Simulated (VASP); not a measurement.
# Re (P6_3/mmc) in VASP: single point with PBE+D3(BJ)

Aim: the single point of Re with PBE+D3(BJ).

Program: VASP 6.6.1. These are calculated values, not measurements. Logs are shortened: lines on timing, memory, paths and dates and some standing lists are left out, and cuts for length are marked.

**1. The cell of the first run**

It takes space group P6_3/mmc (No. 194, hexagonal). Conventional cell: a = 2.766 Å, b = 2.766 Å, c = 8.939 Å, α = 90.00°, β = 90.00°, γ = 120.00°. Within 3.6 Å of Re (site symmetry -3m) lie 12 Re at 2.75 to 2.77 Å. Re (site symmetry -6m2) has 12 Re at 2.75 to 2.77 Å within 3.6 Å.

**2. Single point, PBE+D3(BJ)**

The input, INCAR:

```
ALGO = Normal ; EDIFF = 1E-6
ENCUT = 600 ; GGA = PE
GGA_COMPAT = F ; ISIF = 2
ISMEAR = 0 ; IVDW = 12
LASPH = T ; LCHARG = F
LREAL = F ; LWAVE = F
NBANDS = 22 ; NELM = 120
PREC = Accurate ; SIGMA = 0.1
```

The input, KPOINTS:

```
k-points
0
Gamma
  9 9 2
```

The input, POSCAR:

```
Re
1.0
    2.7663873939      0.0000000000      0.0000000000
   -1.3831936969      2.3957617598      0.0000000000
    0.0000000000      0.0000000000      8.9388451600
Re
4
Direct
    0.0000000000      0.0000000000      0.0000000000
    0.3333333300      0.6666666700      0.2500000000
    0.0000000000      0.0000000000      0.5000000000
    0.6666666700      0.3333333300      0.7500000000
```

Potentials or basis: VASP PAW PBE potentials, release 64 (Re).

Command:

```sh
$ cat potpaw_PBE.64/Re/POTCAR > POTCAR
$ mpirun -np 1 vasp_std > vasp.out
```

OUTCAR:

```text
EDIFF = 1E-6
   ENCUT = 600
   GGA = PE
   ISIF = 2
   ISMEAR = 0
   IVDW = 12
   LASPH = T
   LREAL = F
   NELM = 120
   PREC = Accurate
 IVDW          = 12

 ion  position               nearest neighbor table
   1  0.000  0.000  0.000-   2 2.75   4 2.75   2 2.75   4 2.75   4 2.75   2 2.75
   2  0.333  0.667  0.250-   1 2.75   3 2.75   1 2.75   3 2.75   1 2.75   3 2.75
   3  0.000  0.000  0.500-   2 2.75   4 2.75   2 2.75   4 2.75   4 2.75   2 2.75
   4  0.667  0.333  0.750-   1 2.75   3 2.75   1 2.75   3 2.75   1 2.75   3 2.75

  LATTYP: Found a hexagonal cell.
 ALAT       =     2.7663873939
 C/A-ratio  =     3.2312340563

  Lattice vectors:

 A1 = (   2.7663873939,   0.0000000000,   0.0000000000)
 A2 = (  -1.3831936969,   2.3957617598,   0.0000000000)
 A3 = (   0.0000000000,   0.0000000000,   8.9388451600)

Analysis of symmetry for initial positions (statically):
=====================================================================
 Subroutine PRICEL returns:
 Original cell was already a primitive cell.

 Routine SETGRP: Setting up the symmetry group for a
 hexagonal supercell.

 Subroutine GETGRP returns: Found 24 space group operations
 (whereof 12 operations were pure point group operations)
 out of a pool of 24 trial point group operations.

The static configuration has the point symmetry D_3d.
 The point group associated with its full space group is D_6h.

Analysis of symmetry for dynamics (positions and initial velocities):
=====================================================================
 Subroutine PRICEL returns:
 Original cell was already a primitive cell.

 Routine SETGRP: Setting up the symmetry group for a
 hexagonal supercell.

 Subroutine GETGRP returns: Found 24 space group operations
 (whereof 12 operations were pure point group operations)
 out of a pool of 24 trial point group operations.

The dynamic configuration has the point symmetry D_3d.
 The point group associated with its full space group is D_6h.

 Subroutine INISYM returns: Found 24 space group operations
 (whereof 12 operations are pure point group operations),
 and found     1 'primitive' translations

----------------------------------------------------------------------------------------

                                     Primitive cell

  volume of cell :      59.2431

  direct lattice vectors                    reciprocal lattice vectors
     2.766387394  0.000000000  0.000000000     0.361482272  0.208701887  0.000000000
    -1.383193697  2.395761760  0.000000000     0.000000000  0.417403774  0.000000000
     0.000000000  0.000000000  8.938845160     0.000000000  0.000000000  0.111871274

  length of vectors
     2.766387394  2.766387394  8.938845160     0.417403774  0.417403774  0.111871274

  position of ions in fractional coordinates (direct lattice)
     0.000000000  0.000000000  0.000000000
     0.333333330  0.666666670  0.250000000
     0.000000000  0.000000000  0.500000000
     0.666666670  0.333333330  0.750000000

  ion indices of the primitive-cell ions
   primitive index   ion index
                 1           1
                 2           2
                 3           3
                 4           4

----------------------------------------------------------------------------------------

 KPOINTS: k-points

Automatic generation of k-mesh.
 Grid dimensions read from file:
 generate k-points for:    9    9    2

 Generating k-lattice:

  Cartesian coordinates                     Fractional coordinates (reciprocal lattice)
     0.040164697  0.023189099  0.000000000     0.111111111  0.000000000  0.000000000
     0.000000000  0.046378197  0.000000000     0.000000000  0.111111111  0.000000000
     0.000000000  0.000000000  0.055935637     0.000000000  0.000000000  0.500000000

  Length of vectors
     0.046378197  0.046378197  0.055935637

  Shift w.r.t. Gamma in fractional coordinates (k-lattice)
     0.000000000  0.000000000  0.000000000

 Subroutine IBZKPT returns following result:
 ===========================================

 Found     24 irreducible k-points:

 Following reciprocal coordinates:
            Coordinates               Weight
  0.000000  0.000000  0.000000      1.000000
  0.111111  0.000000  0.000000      6.000000
  0.222222  0.000000  0.000000      6.000000
  0.333333  0.000000  0.000000      6.000000
  0.444444  0.000000  0.000000      6.000000
  0.111111  0.111111  0.000000      6.000000
[... 16 lines left out ...]
  0.333333  0.222222  0.500000     12.000000
  0.333333  0.333333  0.500000      2.000000
   k-points           NKPTS =     24   k-points in BZ     NKDIM =     24   number of bands    NBANDS=     22
   number of dos      NEDOS =    301   number of ions     NIONS =      4
   total plane-waves  NPLWV =  41472
   dimension x,y,z NGX =    24 NGY =   24 NGZ =   72
   dimension x,y,z NGXF=    48 NGYF=   48 NGZF=  144
   ions per type =               4
   NGX,Y,Z   is equivalent  to a cutoff of  14.42, 14.42, 13.39 a.u.
   NGXF,Y,Z  is equivalent  to a cutoff of  28.85, 28.85, 26.78 a.u.
 SYSTEM =  unknown system
   PREC   = accura    normal or accurate (medium, high low for compatibility)
   ISTART =      0    job   : 0-new  1-cont  2-samecut
   ICHARG =      2    charge: 1-file 2-atom 10-const
   ISPIN  =      1    spin polarized calculation?
   LNONCOLLINEAR =      F non collinear calculations
   LSORBIT =      F    spin-orbit coupling
   LASPH  =      T    aspherical Exc in radial PAW
   ENCUT  =  600.0 eV  44.10 Ry    6.64 a.u.   5.53  5.53 17.85*2*pi/ulx,y,z
   NELM   =    120;   NELMIN=  2; NELMDL= -5     # of ELM steps
   EDIFF  = 0.1E-05   stopping-criterion for ELM
   LREAL  =      F    real-space projection
   EDIFFG = 0.1E-04   stopping-criterion for IOM
   NSW    =      0    number of steps for IOM
   IBRION =     -1    ionic relax: 0-MD 1-quasi-New 2-CG
   NFREE  =      0    steps in history (QN), initial steepest desc. (CG)
   ISIF   =      2    stress and relaxation
   ISYM   =      2    0-nonsym 1-usesym 2-fastsym
   POTIM  = 0.5000    time-step for ionic-motion
   TEBEG  =    0.0;   TEEND  =   0.0 temperature during run
   PSTRESS=    0.0 pullay stress
   NELECT =      28.0000    total number of electrons
   NUPDOWN=      -1.0000    fix difference up-down
   EMIN   =  10.00;   EMAX   =-10.00  energy-range for DOS
   EFERMI =   0.00;   METHOD = LEGACY
   ISMEAR =     0;   SIGMA  =   0.10  broadening in eV -4-tet -1-fermi 0-gaus
   EFERMI_NEDOS =   21; number of points for ismear=-14 and -15
   IALGO  =     38    algorithm
   IMIX   =      4    mixing-type and parameters
     AMIX     =   0.40;   BMIX     =  1.00
     AMIX_MAG =   1.60;   BMIX_MAG =  1.00
  volume/ion in A,a.u.               =      14.81        99.95
  Fermi-wavevector in a.u.,A,eV,Ry     =   1.275209  2.409796 22.125236  1.626159
  Thomas-Fermi vector in A             =   2.407934
   LORBIT       =      0    0 simple, 1 ext, 2 COOP (PROOUT), +10 PAW based schemes
   GGA     = PE    functional components
   LHFCALC =     F    Hartree Fock is set to
   AEXX    =    0.0000 exact exchange contribution
   IVDW    =    12    specifies the selected vdW correction
   LEPSILON=     F    determine dielectric tensor
   LRPA    =     F    only Hartree local field effects (RPA)
 non-spin polarized calculation
 Gauss-broadening in eV      SIGMA  =   0.10
  energy-cutoff  :      600.00
  volume of cell :       59.24
 maximum number of plane-waves:      2015
 NGX is ok and might be reduce to    24

 number of electron      28.0000000 magnetization

 Free energy of the ion-electron system (eV)
  ---------------------------------------------------
  ext. energy  EPLUGINS =         0.00000000
  ---------------------------------------------------
  free energy    TOTEN  =       -49.70330302 eV

  energy without entropy =      -49.69028103  energy(sigma->0) =      -49.69679202

 E-fermi :   7.9811     XC(G=0): -13.6958

 val. band max:        7.9556202745   @ k =   0.2222   0.0000   0.0000
 cond. band min:       8.0272848889   @ k =   0.4444   0.0000   0.5000
 fundamental gap:      0.0716646144
 Fermi energy:         7.9811230059

 k-point     1 :       0.0000    0.0000    0.0000
  band No.  band energies     occupation
      1      -2.0151      2.00000
      2       0.2974      2.00000
      3       0.3515      2.00000
      4       1.2462      2.00000
      5       5.3656      2.00000
      6       5.4503      2.00000
[... 14 lines left out ...]
     21      10.3722      0.00000
     22      10.3722      0.00000

 k-point     2 :       0.1111    0.0000    0.0000
  band No.  band energies     occupation
      1      -1.5217      2.00000
      2       0.7496      2.00000
      3       0.8000      2.00000
      4       1.7106      2.00000
      5       4.8122      2.00000
      6       5.1315      2.00000
[... 14 lines left out ...]
     21      10.2941      0.00000
     22      10.4788      0.00000

 k-point     3 :       0.2222    0.0000    0.0000
  band No.  band energies     occupation
      1      -0.2279      2.00000
      2       1.6524      2.00000
      3       1.6856      2.00000
      4       2.6596      2.00000
      5       4.1126      2.00000
      6       4.4624      2.00000
[... 14 lines left out ...]
     21      10.8734      0.00000
     22      10.9096      0.00000
[... 476 lines left out ...]
 k-point    23 :       0.3333    0.2222    0.5000
  band No.  band energies     occupation
      1       2.6859      2.00000
      2       2.6859      2.00000
      3       2.9032      2.00000
      4       2.9032      2.00000
      5       3.6692      2.00000
      6       3.6692      2.00000
[... 14 lines left out ...]
     21      14.3699      0.00000
     22      14.3699      0.00000

 k-point    24 :       0.3333    0.3333    0.5000
  band No.  band energies     occupation
      1       2.8868      2.00000
      2       2.8868      2.00000
      3       3.5498      2.00000
      4       3.5498      2.00000
      5       3.9702      2.00000
      6       3.9702      2.00000
[... 14 lines left out ...]
     21      15.1603      0.00000
     22      15.1604      0.00000

------------------------ aborting loop because EDIFF is reached ----------------------------------------

 Edisp (eV)   -2.60350

 E8    (eV) :    -1.3108

  FORCE on cell =-STRESS in cart. coord.  units (eV):
  Direction    XX          YY          ZZ          XY          YZ          ZX
  --------------------------------------------------------------------------------------
  -------------------------------------------------------------------------------------
  Total      -1.35878    -1.35878    -1.61953    -0.00000    -0.00000     0.00000
  in kB     -36.74702   -36.74702   -43.79879    -0.00000    -0.00000     0.00000
  external pressure =      -39.10 kB  Pullay stress =        0.00 kB

 VOLUME and BASIS-vectors are now :
 -----------------------------------------------------------------------------
  energy-cutoff  :      600.00
  volume of cell :       59.24
      direct lattice vectors                 reciprocal lattice vectors
     2.766387394  0.000000000  0.000000000     0.361482272  0.208701887  0.000000000
    -1.383193697  2.395761760  0.000000000     0.000000000  0.417403774  0.000000000
     0.000000000  0.000000000  8.938845160     0.000000000  0.000000000  0.111871274

 POSITION                                       TOTAL-FORCE (eV/Angst)
 -----------------------------------------------------------------------------------
      0.00000      0.00000      0.00000        -0.000000      0.000000     -0.000000
     -0.00000      1.59717      2.23471        -0.000000      0.000000      0.000000
      0.00000      0.00000      4.46942        -0.000000      0.000000     -0.000000
      1.38319      0.79859      6.70413         0.000000     -0.000000     -0.000000
 -----------------------------------------------------------------------------------
    total drift:                               -0.000000      0.000000      0.000000

  FREE ENERGIE OF THE ION-ELECTRON SYSTEM (eV)
  ---------------------------------------------------
  free  energy   TOTEN  =       -52.3068066590 eV

  energy  without entropy=      -52.2937846777  energy(sigma->0) =      -52.30029567
```

Wall time 62 s (1 thread of Intel Xeon 8259CL, shared host); peak memory 0.21 GiB.

What came out:

| Property | Result |
| --- | --- |
| Free energy | -52.3068 eV |
| Pressure | -3.9 GPa |
| Band gap on the k mesh | zero (bands 14 and 15 overlap by 1.90 eV) |
| Dispersion energy per atom | -0.651 eV |

Stress tensor (GPa, compression positive):
```
-3.67  0.00  0.00
 0.00 -3.67  0.00
 0.00  0.00 -4.38
```

Levels at points of the mesh, in eV from the Fermi level:
| k point | band 10 | band 11 | band 12 | band 13 | band 14 | band 15 | band 16 | band 17 | band 18 | band 19 |
| --- | --- | --- | --- | --- | --- | --- | --- | --- | --- | --- |
| (0.00, 0.00, 0.00) | -1.97 | -1.72 | -1.31 | -1.31 | -1.19 | -1.19 | 0.41 | 0.54 | 0.54 | 1.40 |
| (0.00, 0.00, 0.50) | -1.81 | -1.53 | -1.53 | -1.53 | -1.53 | -1.20 | -1.20 | 1.07 | 1.07 | 1.07 |

Caveat: the cell stands under tension; spin-orbit coupling is left out, which moves the levels of the heavy elements.

The gap in the log of VASP goes by the Fermi energy; the results here count the filled bands.